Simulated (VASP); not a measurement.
# InAs (F-43m) in VASP: single point with PBEsol

Aim: the single point of InAs with PBEsol.

Everything below comes from runs of VASP 6.6.1. Logs are shortened: lines on timing, memory, paths and dates and some standing lists are left out, and cuts for length are marked.

**1. The cell of the first run**

The structure is cubic, space group F-43m (No. 216). Conventional cell: a = 6.036 Å, b = 6.036 Å, c = 6.036 Å, α = 90.00°, β = 90.00°, γ = 90.00°. In (site symmetry -43m) has 4 As at 2.61 Å within 3.4 Å. As (site symmetry -43m) has 4 In at 2.61 Å within 3.4 Å.

**2. Single point, PBEsol**

Contents of INCAR:

```
PREC = Accurate
ENCUT = 500
EDIFF = 1E-6
ISMEAR = 0
SIGMA = 0.01
LREAL = F
LASPH = T
NELM = 120
ALGO = Normal
ISIF = 2
LWAVE = F
LCHARG = F
GGA = PS
NBANDS = 26
GGA_COMPAT = F
```

Contents of KPOINTS:

```
Automatic mesh
0
Gamma
  2 4 4
```

Contents of POSCAR:

```
InAs
1.0
    0.0000000000      6.0360000000      6.0360000000
    3.0180000000      0.0000000000      3.0180000000
    3.0180000000      3.0180000000      0.0000000000
In As
2 2
Direct
    0.0000000000      0.0000000000      0.0000000000
    0.5000000000      0.0000000000      0.0000000000
    0.1250000000      0.2500000000      0.2500000000
    0.6250000000      0.2500000000      0.2500000000
```

Potentials or basis: VASP PAW PBE potentials, release 64 (In_d, As).

Command:

```console
$ cat potpaw_PBE.64/In_d/POTCAR potpaw_PBE.64/As/POTCAR > POTCAR
$ mpirun -np 1 vasp_std > vasp.out
```

OUTCAR:

```text
PREC = Accurate
   ENCUT = 500
   EDIFF = 1E-6
   ISMEAR = 0
   LREAL = F
   LASPH = T
   NELM = 120
   ISIF = 2
   GGA = PS

 ion  position               nearest neighbor table
   1  0.000  0.000  0.000-   4 2.61   3 2.61   3 2.61   3 2.61
   2  0.500  0.000  0.000-   3 2.61   4 2.61   4 2.61   4 2.61
   3  0.125  0.250  0.250-   1 2.61   1 2.61   2 2.61   1 2.61
   4  0.625  0.250  0.250-   2 2.61   2 2.61   1 2.61   2 2.61

  LATTYP: Found a trigonal (rhomboedric) cell.
 ALAT       =     7.3925600437
 COS(alpha) =     0.8333333333

  Lattice vectors:

 A1 = (   3.0180000000,  -3.0180000000,  -6.0360000000)
 A2 = (   6.0360000000,  -3.0180000000,  -3.0180000000)
 A3 = (   3.0180000000,  -6.0360000000,  -3.0180000000)

Analysis of symmetry for initial positions (statically):
=====================================================================
 Subroutine PRICEL returns following result:

  LATTYP: Found a face centered cubic cell.
 ALAT       =     6.0360000000

  Lattice vectors:

 A1 = (   0.0000000000,   3.0180000000,   3.0180000000)
 A2 = (   3.0180000000,   0.0000000000,   3.0180000000)
 A3 = (   3.0180000000,   3.0180000000,   0.0000000000)

   2 primitive cells build up your supercell.

 Routine SETGRP: Setting up the symmetry group for a
 trigonal (rhombohedral) supercell.

 Subroutine GETGRP returns: Found  6 space group operations
 (whereof  6 operations were pure point group operations)
 out of a pool of 12 trial point group operations.

The static configuration has the point symmetry C_3v.

Analysis of symmetry for dynamics (positions and initial velocities):
=====================================================================
 Subroutine PRICEL returns following result:

  LATTYP: Found a face centered cubic cell.
 ALAT       =     6.0360000000

  Lattice vectors:

 A1 = (   0.0000000000,   3.0180000000,   3.0180000000)
 A2 = (   3.0180000000,   0.0000000000,   3.0180000000)
 A3 = (   3.0180000000,   3.0180000000,   0.0000000000)

   2 primitive cells build up your supercell.

 Routine SETGRP: Setting up the symmetry group for a
 trigonal (rhombohedral) supercell.

 Subroutine GETGRP returns: Found  6 space group operations
 (whereof  6 operations were pure point group operations)
 out of a pool of 12 trial point group operations.

The dynamic configuration has the point symmetry C_3v.

 Subroutine INISYM returns: Found  6 space group operations
 (whereof  6 operations are pure point group operations),
 and found     2 'primitive' translations

----------------------------------------------------------------------------------------

                                     Primitive cell

  volume of cell :      54.9778

  direct lattice vectors                    reciprocal lattice vectors
     0.000000000  3.018000000  3.018000000    -0.165672631  0.165672631  0.165672631
     3.018000000  0.000000000  3.018000000     0.165672631 -0.165672631  0.165672631
     3.018000000  3.018000000  0.000000000     0.165672631  0.165672631 -0.165672631

  length of vectors
     4.268096531  4.268096531  4.268096531     0.286953414  0.286953414  0.286953414

  position of ions in fractional coordinates (direct lattice)
     0.000000000  0.000000000  0.000000000
     0.250000000  0.250000000  0.250000000

  ion indices of the primitive-cell ions
   primitive index   ion index
                 1           1
                 2           3

----------------------------------------------------------------------------------------

 KPOINTS: Automatic mesh

Automatic generation of k-mesh.
 Grid dimensions read from file:
 generate k-points for:    2    4    4

 Generating k-lattice:

  Cartesian coordinates                     Fractional coordinates (reciprocal lattice)
    -0.041418158  0.041418158  0.041418158     0.500000000  0.000000000  0.000000000
     0.041418158 -0.041418158  0.041418158     0.000000000  0.250000000  0.000000000
     0.041418158  0.041418158 -0.041418158     0.000000000  0.000000000  0.250000000

  Length of vectors
     0.071738354  0.071738354  0.071738354

  Shift w.r.t. Gamma in fractional coordinates (k-lattice)
     0.000000000  0.000000000  0.000000000

 -----------------------------------------------------------------------------
|                                                                             |
|           W    W    AA    RRRRR   N    N  II  N    N   GGGG   !!!           |
|           W    W   A  A   R    R  NN   N  II  NN   N  G    G  !!!           |
|           W    W  A    A  R    R  N N  N  II  N N  N  G       !!!           |
|           W WW W  AAAAAA  RRRRR   N  N N  II  N  N N  G  GGG   !            |
|           WW  WW  A    A  R   R   N   NN  II  N   NN  G    G                |
|           W    W  A    A  R    R  N    N  II  N    N   GGGG   !!!           |
|                                                                             |
|     Your reciprocal lattice and k-lattice belong to different lattice       |
|     classes:                                                                |
|                                                                             |
|        The reciprocal lattice is rhombohedral (trigonal),                   |
|        whereas your k-lattice is body-centered cubic.                       |
|                                                                             |
|     Results are often still useful ...                                      |
|                                                                             |
 -----------------------------------------------------------------------------

 Subroutine IBZKPT returns following result:
 ===========================================

 Found      8 irreducible k-points:

 Following reciprocal coordinates:
            Coordinates               Weight
  0.000000  0.000000  0.000000      1.000000
  0.500000  0.000000  0.000000      1.000000
  0.000000  0.250000  0.000000      6.000000
  0.500000  0.250000  0.000000      6.000000
  0.000000  0.500000  0.000000      3.000000
  0.500000  0.500000  0.000000      3.000000
  0.000000  0.500000  0.250000      6.000000
  0.500000  0.500000  0.250000      6.000000
   k-points           NKPTS =      8   k-points in BZ     NKDIM =      8   number of bands    NBANDS=     26
   number of dos      NEDOS =    301   number of ions     NIONS =      4
   total plane-waves  NPLWV =  65536
   dimension x,y,z NGX =    64 NGY =   32 NGZ =   32
   dimension x,y,z NGXF=   128 NGYF=   64 NGZF=   64
   ions per type =               2   2
   NGX,Y,Z   is equivalent  to a cutoff of  12.46, 12.46, 12.46 a.u.
   NGXF,Y,Z  is equivalent  to a cutoff of  24.93, 24.93, 24.93 a.u.
 SYSTEM =  unknown system
   PREC   = accura    normal or accurate (medium, high low for compatibility)
   ISTART =      0    job   : 0-new  1-cont  2-samecut
   ICHARG =      2    charge: 1-file 2-atom 10-const
   ISPIN  =      1    spin polarized calculation?
   LNONCOLLINEAR =      F non collinear calculations
   LSORBIT =      F    spin-orbit coupling
   LASPH  =      T    aspherical Exc in radial PAW
   ENCUT  =  500.0 eV  36.75 Ry    6.06 a.u.  15.56  7.78  7.78*2*pi/ulx,y,z
   NELM   =    120;   NELMIN=  2; NELMDL= -5     # of ELM steps
   EDIFF  = 0.1E-05   stopping-criterion for ELM
   LREAL  =      F    real-space projection
   EDIFFG = 0.1E-04   stopping-criterion for IOM
   NSW    =      0    number of steps for IOM
   IBRION =     -1    ionic relax: 0-MD 1-quasi-New 2-CG
   NFREE  =      0    steps in history (QN), initial steepest desc. (CG)
   ISIF   =      2    stress and relaxation
   ISYM   =      2    0-nonsym 1-usesym 2-fastsym
   POTIM  = 0.5000    time-step for ionic-motion
   TEBEG  =    0.0;   TEEND  =   0.0 temperature during run
   PSTRESS=    0.0 pullay stress
   NELECT =      36.0000    total number of electrons
   NUPDOWN=      -1.0000    fix difference up-down
   EMIN   =  10.00;   EMAX   =-10.00  energy-range for DOS
   EFERMI =   0.00;   METHOD = LEGACY
   ISMEAR =     0;   SIGMA  =   0.01  broadening in eV -4-tet -1-fermi 0-gaus
   EFERMI_NEDOS =   21; number of points for ismear=-14 and -15
   IALGO  =     38    algorithm
   IMIX   =      4    mixing-type and parameters
     AMIX     =   0.40;   BMIX     =  1.00
     AMIX_MAG =   1.60;   BMIX_MAG =  1.00
  volume/ion in A,a.u.               =      27.49       185.50
  Fermi-wavevector in a.u.,A,eV,Ry     =   1.128331  2.132236 17.321990  1.273130
  Thomas-Fermi vector in A             =   2.265020
   LORBIT       =      0    0 simple, 1 ext, 2 COOP (PROOUT), +10 PAW based schemes
   GGA     = PS    functional components
   LHFCALC =     F    Hartree Fock is set to
   AEXX    =    0.0000 exact exchange contribution
   IVDW    =     0    specifies the selected vdW correction
   LEPSILON=     F    determine dielectric tensor
   LRPA    =     F    only Hartree local field effects (RPA)
 non-spin polarized calculation
 Gauss-broadening in eV      SIGMA  =   0.01
  energy-cutoff  :      500.00
  volume of cell :      109.96
 maximum number of plane-waves:      2815
 NGX is ok and might be reduce to    64
   NGX = 31   NGY = 15   NGZ = 15

 number of electron      35.9999982 magnetization

 Free energy of the ion-electron system (eV)
  ---------------------------------------------------
  ext. energy  EPLUGINS =         0.00000000
  ---------------------------------------------------
  free energy    TOTEN  =       -16.67580963 eV

  energy without entropy =      -16.67532756  energy(sigma->0) =      -16.67556860

 E-fermi :   4.4746     XC(G=0):  -9.2901

 val. band max:        4.4715577272   @ k =   0.0000   0.0000   0.0000
 cond. band min:       5.3363891774   @ k =   0.0000   0.5000   0.0000
 fundamental gap:      0.8648314502
 Fermi energy:         4.4746030764

 k-point     1 :       0.0000    0.0000    0.0000
  band No.  band energies     occupation
      1     -10.0410      2.00000
      2      -9.9130      2.00000
      3      -9.9130      2.00000
      4      -9.9130      2.00000
      5      -9.8806      2.00000
      6      -9.8806      2.00000
[... 18 lines left out ...]
     25       9.0671      0.00000
     26      11.1689      0.00000

 k-point     2 :       0.5000    0.0000    0.0000
  band No.  band energies     occupation
      1      -9.9809      2.00000
      2      -9.9809      2.00000
      3      -9.8939      2.00000
      4      -9.8939      2.00000
      5      -9.8939      2.00000
      6      -9.8939      2.00000
[... 18 lines left out ...]
     25       9.5573      0.00000
     26       9.5573      0.00000

 k-point     3 :       0.0000    0.2500    0.0000
  band No.  band energies     occupation
      1     -10.0640      2.00000
      2      -9.9809      2.00000
      3      -9.8939      2.00000
      4      -9.8939      2.00000
      5      -9.8621      2.00000
      6      -9.8527      2.00000
[... 18 lines left out ...]
     25      10.2707      0.00000
     26      10.9838      0.00000

 k-point     4 :       0.5000    0.2500    0.0000
  band No.  band energies     occupation
      1     -10.0374      2.00000
      2     -10.0176      2.00000
      3      -9.8742      2.00000
      4      -9.8717      2.00000
      5      -9.8717      2.00000
      6      -9.8699      2.00000
[... 18 lines left out ...]
     25      10.6823      0.00000
     26      10.6826      0.00000

 k-point     5 :       0.0000    0.5000    0.0000
  band No.  band energies     occupation
      1     -10.1009      2.00000
      2     -10.0410      2.00000
      3      -9.8806      2.00000
      4      -9.8806      2.00000
      5      -9.8287      2.00000
      6      -9.8287      2.00000
[... 18 lines left out ...]
     25      13.4048      0.00000
     26      13.6054      0.00000

 k-point     6 :       0.5000    0.5000    0.0000
  band No.  band energies     occupation
      1     -10.0640      2.00000
      2     -10.0640      2.00000
      3      -9.8621      2.00000
      4      -9.8621      2.00000
      5      -9.8527      2.00000
      6      -9.8527      2.00000
[... 18 lines left out ...]
     25      10.9838      0.00000
     26      10.9838      0.00000

 k-point     7 :       0.0000    0.5000    0.2500
  band No.  band energies     occupation
      1     -10.0640      2.00000
      2     -10.0640      2.00000
      3      -9.8621      2.00000
      4      -9.8621      2.00000
      5      -9.8527      2.00000
      6      -9.8527      2.00000
[... 18 lines left out ...]
     25      10.9838      0.00000
     26      10.9838      0.00000

 k-point     8 :       0.5000    0.5000    0.2500
  band No.  band energies     occupation
      1     -10.0766      2.00000
      2     -10.0374      2.00000
      3      -9.8742      2.00000
      4      -9.8699      2.00000
      5      -9.8618      2.00000
      6      -9.8364      2.00000
[... 18 lines left out ...]
     25       9.8818      0.00000
     26      10.4248      0.00000

------------------------ aborting loop because EDIFF is reached ----------------------------------------

  FORCE on cell =-STRESS in cart. coord.  units (eV):
  Direction    XX          YY          ZZ          XY          YZ          ZX
  --------------------------------------------------------------------------------------
  -------------------------------------------------------------------------------------
  Total        1.4947463      1.4947463      1.4947463      0.0000167     -0.0000167      0.0000167
  in kB       21.7801249     21.7801249     21.7801249      0.0002430     -0.0002430      0.0002430
  external PRESSURE =      21.7801249 kB  Pullay stress =       0.0000000 kB

 VOLUME and BASIS-vectors are now :
 -----------------------------------------------------------------------------
  energy-cutoff  :      500.00
  volume of cell :      109.96
      direct lattice vectors                 reciprocal lattice vectors
     0.000000000  6.036000000  6.036000000    -0.082836315  0.082836315  0.082836315
     3.018000000  0.000000000  3.018000000     0.165672631 -0.165672631  0.165672631
     3.018000000  3.018000000  0.000000000     0.165672631  0.165672631 -0.165672631

 POSITION                                       TOTAL-FORCE (eV/Angst)
 -----------------------------------------------------------------------------------
      0.00000      0.00000      0.00000         0.000005     -0.000005     -0.000005
      0.00000      3.01800      3.01800         0.000005     -0.000005     -0.000005
      1.50900      1.50900      1.50900        -0.000005      0.000005      0.000005
      1.50900      4.52700      4.52700        -0.000005      0.000005      0.000005
 -----------------------------------------------------------------------------------
    total drift:                                0.000016     -0.000016     -0.000016

  FREE ENERGIE OF THE ION-ELECTRON SYSTEM (eV)
  ---------------------------------------------------
  free  energy   TOTEN  =       -16.6758096325 eV

  energy  without entropy=      -16.6753275628  energy(sigma->0) =      -16.67556860
```

Run time: 48 s. Hardware: 1 thread of Intel Xeon 8259CL, shared host; peak memory 0.24 GiB.

What came out:

| Item | Value |
| --- | --- |
| Free energy | -16.6758 eV |
| Pressure | 2.2 GPa |
| Band gap on the k mesh | zero (filled and empty bands touch) |

Levels at points of the mesh, in eV from the Fermi level:
| k point | band 14 | band 15 | band 16 | band 17 | band 18 | band 19 | band 20 | band 21 | band 22 | band 23 |
| --- | --- | --- | --- | --- | --- | --- | --- | --- | --- | --- |
| (0.00, 0.00, 0.00) | -1.01 | -1.01 | -0.27 | 0.00 | 0.00 | 0.00 | 0.86 | 3.82 | 3.82 | 3.82 |
| (0.50, 0.00, 0.00) | -3.76 | -0.59 | -0.59 | -0.59 | -0.59 | 1.16 | 1.16 | 4.55 | 4.55 | 4.55 |
| (0.00, 0.50, 0.00) | -5.87 | -2.38 | -2.38 | -1.01 | -1.01 | 0.86 | 1.40 | 1.96 | 4.59 | 4.59 |
| (0.50, 0.50, 0.00) | -5.54 | -2.81 | -2.81 | -1.80 | -1.80 | 2.17 | 2.17 | 4.17 | 4.17 | 5.80 |

Caveat: the k points lie up to 0.45 Å⁻¹ apart; semilocal functionals underestimate gaps, and a narrow one can read as zero; the PAW data sets were made with another functional, which shifts forces and pressure a little; spin-orbit coupling is left out, which moves the levels of the heavy elements.

The gap in the log of VASP goes by the Fermi energy; the results here count the filled bands.